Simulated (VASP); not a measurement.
**NbC: single point with r2SCAN**

The system is NbC, a slab with vacuum.

```xyz
4
Lattice="3.1601 0.0000 0.0000 1.5801 2.7368 0.0000 0.0000 0.0000 19.8704" Properties=species:S:1:pos:R:3 pbc="T T T"
Nb    0.0000    0.0000    8.0000
Nb    1.5801    0.9123   10.5802
C     3.1601    1.8245    9.2901
C     3.1601    0.0000   11.8704
```

```json
{"Program": "VASP 6.6.1", "Task": "single point", "Functional": "r2SCAN", "Potentials or basis": "VASP PAW PBE potentials, release 64 (Nb_sv, C)", "Cutoff": "580 eV", "k mesh": "6 × 6 × 1", "Occupations": "fermi-dirac, width 0.1 eV", "Spin": "no spin polarisation", "Dipole correction": "yes", "Further INCAR settings": "ALGO = Normal; EDIFF = 1e-06; NBANDS = 25"}
```

```
Largest force          : 3.280 eV/Å
Band gap on the k mesh : zero (bands 17 and 18 overlap by 0.40 eV)
```

Forces in eV/Å, atoms in the order of the input:
```
Nb   0.000  0.000  1.898
Nb   0.000  0.000  3.280
C    0.000  0.000 -2.079
C    0.000  0.000 -3.099
```

Levels at points of the mesh, in eV from the Fermi level:
| k point | band 13 | band 14 | band 15 | band 16 | band 17 | band 18 | band 19 | band 20 | band 21 | band 22 |
| --- | --- | --- | --- | --- | --- | --- | --- | --- | --- | --- |
| (0.00, 0.00, 0.00) | -3.75 | -2.12 | -0.71 | -0.71 | -0.34 | 0.75 | 0.75 | 1.32 | 2.32 | 2.32 |
| (0.50, 0.00, 0.00) | -3.71 | -3.12 | -1.80 | -0.36 | 0.16 | 0.57 | 2.19 | 2.61 | 3.26 | 3.86 |

Run time: 5.2 min on 1 thread of AMD EPYC 7R43 64-Core Processor (Zen 3) (shared host), peak memory 0.36 GiB.

Caveat: the k points lie up to 0.38 Å⁻¹ apart; the PAW data sets were made with another functional, which shifts forces and pressure a little.
